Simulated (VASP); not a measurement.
# HClF (P4/nmm) in VASP: single point with PBEsol

Aim: the single point of HClF with PBEsol.

Everything below comes from runs of VASP 6.6.1. Logs are shortened: lines on timing, memory, paths and dates and some standing lists are left out, and cuts for length are marked.

## 1. The cell of the first run

It takes space group P4/nmm (No. 129, tetragonal). The conventional cell has a = 3.713 Å, b = 3.713 Å, c = 6.094 Å, α = 90.00°, β = 90.00°, γ = 90.00°. Cl (site symmetry 4mm) has 6 H at 2.71 to 3.38 Å and 4 F at 2.83 Å and 8 Cl at 3.19 to 3.71 Å within 3.8 Å. Within 3.0 Å of F (site symmetry -4m2) lie 4 H at 2.24 Å and 4 F at 2.63 Å and 4 Cl at 2.83 Å. H (site symmetry 4mm) has 4 F at 2.24 Å and 5 Cl at 2.71 to 2.77 Å within 3.0 Å.

## 2. Single point, PBEsol

Input file INCAR:

```
PREC = Accurate
ENCUT = 600
EDIFF = 1E-6
ISMEAR = -1
SIGMA = 0.1
LREAL = F
LASPH = T
NELM = 120
ALGO = Normal
ISIF = 2
LWAVE = F
LCHARG = F
GGA = PS
NBANDS = 24
GGA_COMPAT = F
```

Input file KPOINTS:

```
Automatic mesh
0
Gamma
  5 5 3
```

Input file POSCAR:

```
HClF
1.0
    3.7127720000      0.0000000000      0.0000000000
    0.0000000000      3.7127720000      0.0000000000
    0.0000000000      0.0000000000      6.0940650000
Cl F H
2 2 2
Direct
    0.2500000000      0.2500000000      0.6491000000
    0.7500000000      0.7500000000      0.3509000000
    0.7500000000      0.2500000000      0.0000000000
    0.2500000000      0.7500000000      0.0000000000
    0.2500000000      0.2500000000      0.2044500000
    0.7500000000      0.7500000000      0.7955500000
```

Potentials or basis: VASP PAW PBE potentials, release 64 (Cl, F, H).

Run with:

```
$ cat potpaw_PBE.64/Cl/POTCAR potpaw_PBE.64/F/POTCAR potpaw_PBE.64/H/POTCAR > POTCAR
$ mpirun -np 1 vasp_std > vasp.out
```

OUTCAR:

```text
PREC = Accurate
   ENCUT = 600
   EDIFF = 1E-6
   ISMEAR = -1
   LREAL = F
   LASPH = T
   NELM = 120
   ISIF = 2
   GGA = PS

 ion  position               nearest neighbor table
   1  0.250  0.250  0.649-
   2  0.750  0.750  0.351-
   3  0.750  0.250  0.000-
   4  0.250  0.750  0.000-
   5  0.250  0.250  0.204-
   6  0.750  0.750  0.796-

  LATTYP: Found a simple tetragonal cell.
 ALAT       =     3.7127720000
 C/A-ratio  =     1.6413787327

  Lattice vectors:

 A1 = (   3.7127720000,   0.0000000000,   0.0000000000)
 A2 = (   0.0000000000,   3.7127720000,   0.0000000000)
 A3 = (   0.0000000000,   0.0000000000,   6.0940650000)

Analysis of symmetry for initial positions (statically):
=====================================================================
 Subroutine PRICEL returns:
 Original cell was already a primitive cell.

 Routine SETGRP: Setting up the symmetry group for a
 simple tetragonal supercell.

 Subroutine GETGRP returns: Found 16 space group operations
 (whereof  4 operations were pure point group operations)
 out of a pool of 16 trial point group operations.

The static configuration has the point symmetry C_2h.
 The point group associated with its full space group is D_4h.

Analysis of symmetry for dynamics (positions and initial velocities):
=====================================================================
 Subroutine PRICEL returns:
 Original cell was already a primitive cell.

 Routine SETGRP: Setting up the symmetry group for a
 simple tetragonal supercell.

 Subroutine GETGRP returns: Found 16 space group operations
 (whereof  4 operations were pure point group operations)
 out of a pool of 16 trial point group operations.

The dynamic configuration has the point symmetry C_2h.
 The point group associated with its full space group is D_4h.

 Subroutine INISYM returns: Found 16 space group operations
 (whereof  4 operations are pure point group operations),
 and found     1 'primitive' translations

[... 83 lines left out ...]
   ISPIN  =      1    spin polarized calculation?
   LNONCOLLINEAR =      F non collinear calculations
   LSORBIT =      F    spin-orbit coupling
   LASPH  =      T    aspherical Exc in radial PAW
   ENCUT  =  600.0 eV  44.10 Ry    6.64 a.u.   7.42  7.42 12.17*2*pi/ulx,y,z
   NELM   =    120;   NELMIN=  2; NELMDL= -5     # of ELM steps
   EDIFF  = 0.1E-05   stopping-criterion for ELM
   LREAL  =      F    real-space projection
   EDIFFG = 0.1E-04   stopping-criterion for IOM
   NSW    =      0    number of steps for IOM
   IBRION =     -1    ionic relax: 0-MD 1-quasi-New 2-CG
   NFREE  =      0    steps in history (QN), initial steepest desc. (CG)
   ISIF   =      2    stress and relaxation
   ISYM   =      2    0-nonsym 1-usesym 2-fastsym
   POTIM  = 0.5000    time-step for ionic-motion
   TEBEG  =    0.0;   TEEND  =   0.0 temperature during run
   PSTRESS=    0.0 pullay stress
   NELECT =      30.0000    total number of electrons
   NUPDOWN=      -1.0000    fix difference up-down
   EMIN   =  10.00;   EMAX   =-10.00  energy-range for DOS
   EFERMI =   0.00;   METHOD = LEGACY
   ISMEAR =    -1;   SIGMA  =   0.10  broadening in eV -4-tet -1-fermi 0-gaus
   EFERMI_NEDOS =   21; number of points for ismear=-14 and -15
   IALGO  =     38    algorithm
   IMIX   =      4    mixing-type and parameters
     AMIX     =   0.40;   BMIX     =  1.00
     AMIX_MAG =   1.60;   BMIX_MAG =  1.00
  volume/ion in A,a.u.               =      14.00        94.48
  Fermi-wavevector in a.u.,A,eV,Ry     =   1.161486  2.194891 18.354941  1.349050
  Thomas-Fermi vector in A             =   2.298058
   LORBIT       =      0    0 simple, 1 ext, 2 COOP (PROOUT), +10 PAW based schemes
   GGA     = PS    functional components
   LHFCALC =     F    Hartree Fock is set to
   AEXX    =    0.0000 exact exchange contribution
   IVDW    =     0    specifies the selected vdW correction
   LEPSILON=     F    determine dielectric tensor
   LRPA    =     F    only Hartree local field effects (RPA)
 non-spin polarized calculation
  energy-cutoff  :      600.00
  volume of cell :       84.00
 maximum number of plane-waves:      2825
 NGX is ok and might be reduce to    30

 number of electron      29.9999983 magnetization

 Free energy of the ion-electron system (eV)
  ---------------------------------------------------
  ext. energy  EPLUGINS =         0.00000000
  ---------------------------------------------------
  free energy    TOTEN  =       -10.04786057 eV

  energy without entropy =       -9.76281122  energy(sigma->0) =       -9.90533589

 E-fermi :  -0.9934     XC(G=0):  -9.2713

 val. band max:       -1.0098164253   @ k =   0.4000   0.2000   0.0000
 cond. band min:      -0.9882939129   @ k =   0.0000   0.0000   0.3333
 fundamental gap:      0.0215225125
 Fermi energy:        -0.9933879701

 k-point     1 :       0.0000    0.0000    0.0000
  band No.  band energies     occupation
      1     -21.3060      2.00000
      2     -20.5334      2.00000
      3     -15.0098      2.00000
      4     -14.0731      2.00000
      5      -4.5134      2.00000
      6      -3.4417      2.00000
[... 313 lines left out ...]
     23      11.6680      0.00000
     24      11.9481      0.00000

------------------------ aborting loop because EDIFF is reached ----------------------------------------

  FORCE on cell =-STRESS in cart. coord.  units (eV):
  Direction    XX          YY          ZZ          XY          YZ          ZX
  --------------------------------------------------------------------------------------
  -------------------------------------------------------------------------------------
  Total       -4.4907121     -4.4907121     -7.5263557      0.0000000      0.0000000      0.0000000
  in kB      -85.6489714    -85.6489714   -143.5461927      0.0000000      0.0000000      0.0000000
  external PRESSURE =    -104.9480451 kB  Pullay stress =       0.0000000 kB

 VOLUME and BASIS-vectors are now :
 -----------------------------------------------------------------------------
  energy-cutoff  :      600.00
  volume of cell :       84.00
      direct lattice vectors                 reciprocal lattice vectors
     3.712772000  0.000000000  0.000000000     0.269340536  0.000000000  0.000000000
     0.000000000  3.712772000  0.000000000     0.000000000  0.269340536  0.000000000
     0.000000000  0.000000000  6.094065000     0.000000000  0.000000000  0.164094082

 POSITION                                       TOTAL-FORCE (eV/Angst)
 -----------------------------------------------------------------------------------
      0.92819      0.92819      3.95566        -0.000000     -0.000000     -0.461714
      2.78458      2.78458      2.13841        -0.000000     -0.000000      0.461714
      2.78458      0.92819      0.00000         0.000000      0.000000      0.000000
      0.92819      2.78458      0.00000         0.000000     -0.000000     -0.000000
      0.92819      0.92819      1.24593        -0.000000      0.000000     -1.076320
      2.78458      2.78458      4.84813        -0.000000     -0.000000      1.076320
 -----------------------------------------------------------------------------------
    total drift:                                0.000000      0.000000     -0.000000

  FREE ENERGIE OF THE ION-ELECTRON SYSTEM (eV)
  ---------------------------------------------------
  free  energy   TOTEN  =       -10.0478605683 eV

  energy  without entropy=       -9.7628112182  energy(sigma->0) =       -9.90533589
```

OSZICAR:

```text
N       E                     dE             d eps       ncg     rms          rms(c)
DAV:   1     0.171278986258E+03    0.17128E+03   -0.16176E+04   576   0.126E+03
DAV:   2    -0.266881172566E+01   -0.17395E+03   -0.16374E+03   720   0.241E+02
DAV:   3    -0.129147036290E+02   -0.10246E+02   -0.10118E+02   728   0.617E+01
DAV:   4    -0.130045249274E+02   -0.89821E-01   -0.89801E-01   712   0.640E+00
DAV:   5    -0.130057308101E+02   -0.12059E-02   -0.12059E-02   760   0.753E-01    0.103E+01
DAV:   6    -0.124574490939E+02    0.54828E+00   -0.31450E+01   688   0.239E+01    0.162E+01
DAV:   7    -0.106071131643E+02    0.18503E+01   -0.27968E+01   728   0.174E+01    0.472E+00
DAV:   8    -0.101337060572E+02    0.47341E+00   -0.73300E-01   712   0.565E+00    0.227E+00
DAV:   9    -0.100578913797E+02    0.75815E-01   -0.30068E-01   736   0.290E+00    0.149E+00
DAV:  10    -0.100483870922E+02    0.95043E-02   -0.40101E-02   688   0.113E+00    0.510E-01
DAV:  11    -0.100484809473E+02   -0.93855E-04   -0.18982E-03   704   0.278E-01    0.423E-01
DAV:  12    -0.100480202731E+02    0.46067E-03   -0.90086E-04   720   0.190E-01    0.127E-01
DAV:  13    -0.100479477292E+02    0.72544E-04   -0.18215E-03   728   0.188E-01    0.971E-02
DAV:  14    -0.100478636213E+02    0.84108E-04   -0.46234E-04   784   0.970E-02    0.294E-02
DAV:  15    -0.100478636710E+02   -0.49699E-07   -0.46114E-05   728   0.292E-02    0.160E-02
DAV:  16    -0.100478607897E+02    0.28813E-05   -0.61829E-06   512   0.119E-02    0.531E-03
DAV:  17    -0.100478605683E+02    0.22135E-06   -0.14191E-06   464   0.675E-03
   1 F= -.10047861E+02 E0= -.99053359E+01  d E =-.285049E+00
```

Run time: 32 s. Hardware: 1 thread of Intel Xeon (Emerald Rapids), shared host; peak memory 0.2 GiB.

Results:

```
Free energy            : -10.0479 eV
Pressure               : -10.5 GPa
Largest force          : 1.076 eV/Å
Band gap on the k mesh : zero (bands 15 and 16 overlap by 0.27 eV)
```

Forces in eV/Å, atoms in the order of the input:
```
Cl   0.000  0.000 -0.462
Cl   0.000  0.000  0.462
F    0.000  0.000  0.000
F    0.000  0.000  0.000
H    0.000  0.000 -1.076
H    0.000  0.000  1.076
```

Caveat: the stress differs along the axes, from -14 to -9 GPa; the PAW data sets were made with another functional, which shifts forces and pressure a little.

The gap in the log of VASP goes by the Fermi energy; the results here count the filled bands.